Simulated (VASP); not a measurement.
Runs of VASP 6.6.1 on Hf. The structure is that of space group Im-3m (No. 229), or close to it. The cells are those of the table. This isn't the form of Hf at room conditions, which is hcp.

```tsv
level	spin	cell	k mesh	share of exact exchange	screening parameter	gap on the mesh (eV)	pressure (GPa)
PBEsol-based global hybrid with 25 % exact exchange	off	a = 3.035 Å, angles 109.5°, 1 atom	5 × 5 × 5	0.25	-	none	(b)
B3LYP	off	a = 3.126 Å, angles 109.5°, 1 atom	5 × 5 × 5	0.2	-	none	-5.4
PBEsol-based global hybrid with 25 % exact exchange	off	a = 3.126 Å, angles 109.5°, 1 atom	5 × 5 × 5	0.25	-	none	-11.2
PBE0	non-collinear, zero start, SOC	a = 3.126 Å, angles 109.5°, 1 atom	4 × 4 × 4	0.25	-	-	-6.2
HSE06	off	a = 3.126 Å, angles 109.5°, 1 atom	5 × 5 × 5	0.25	0.2079 1/Å	none	-4.3
PBE0	off	a = 3.126 Å, angles 109.5°, 1 atom	5 × 5 × 5	0.25	-	none	(a)
PBE0	off	a = 3.105 Å, angles 109.5°, 1 atom	5 × 5 × 5	0.25	-	none	-6.3
```

Alike in all rows: potentials or basis VASP PAW PBE potentials, release 64 (Hf_pv); smearing fermi-dirac 0.05 eV.

Estimate the missing entries.

(a) -8.2; (b) -2.1.

Caveats: all runs use coarse meshes; the PAW data sets were made with another functional, which shifts forces and pressure a little; spin-orbit coupling is left out, which moves the levels of the heavy elements (at least some runs); a moment this small can come from the mesh or the smearing (at least some runs).

A k mesh can miss the band edges, and rows without SOC leave out spin-orbit coupling on Hf.

A gap of «none» marks levels without a gap at the run's occupations.

Cost: 7 timed runs behind this took 2.6 to 13 min of wall time each (median 3.2 min), on one MPI rank of AMD EPYC 7R13 (Zen 3). Of these: PBE0 single point (2 runs), 2.7 min each; HSE06 single point, 3.2 min; B3LYP single point, 3.7 min; PBE0 single point with spin-orbit coupling, 13 min. Launch command of the longest: `mpirun -np 1 vasp_ncl > vasp.out`. Each time covers all that its run computed. The hosts were shared, so the times are rough.
